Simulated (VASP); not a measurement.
A run of VASP 6.6.1:

Contents of INCAR:

```
PREC = Accurate
ENCUT = 500
EDIFF = 1E-6
ISMEAR = 0
SIGMA = 0.02
LREAL = False
LASPH = True
NELM = 120
ALGO = Normal
ISIF = 2
LWAVE = False
LCHARG = False
GGA = CA
NBANDS = 20
GGA_COMPAT = False
```

The input KPOINTS:

```
Automatic mesh
0
Gamma
  11 11 6
```

File POSCAR:

```
MnI2
1.0
    4.1600000000      0.0000000000      0.0000000000
   -2.0800000000      3.6026656797      0.0000000000
    0.0000000000      0.0000000000      6.8200000000
I Mn
2 1
Direct
    0.6666666667      0.3333333333      0.7500000000
    0.3333333333      0.6666666667      0.2500000000
    0.0000000000      0.0000000000      0.0000000000
```

Potentials or basis: VASP PAW LDA potentials, release 64 (I, Mn_pv).

Launch:

```bash
$ cat potpaw_LDA.64/I/POTCAR potpaw_LDA.64/Mn_pv/POTCAR > POTCAR
$ mpirun -np 1 vasp_std > vasp.out
```

Hardware: 1 thread of Intel Xeon 8481C, with other jobs on the host.

Task: How long does it take, and how much memory?

Result: Wall time 4 min on 1 thread of Intel Xeon 8481C, on a shared host, peak memory 0.28 GiB. Counts: scf iterations 16, k points 84.
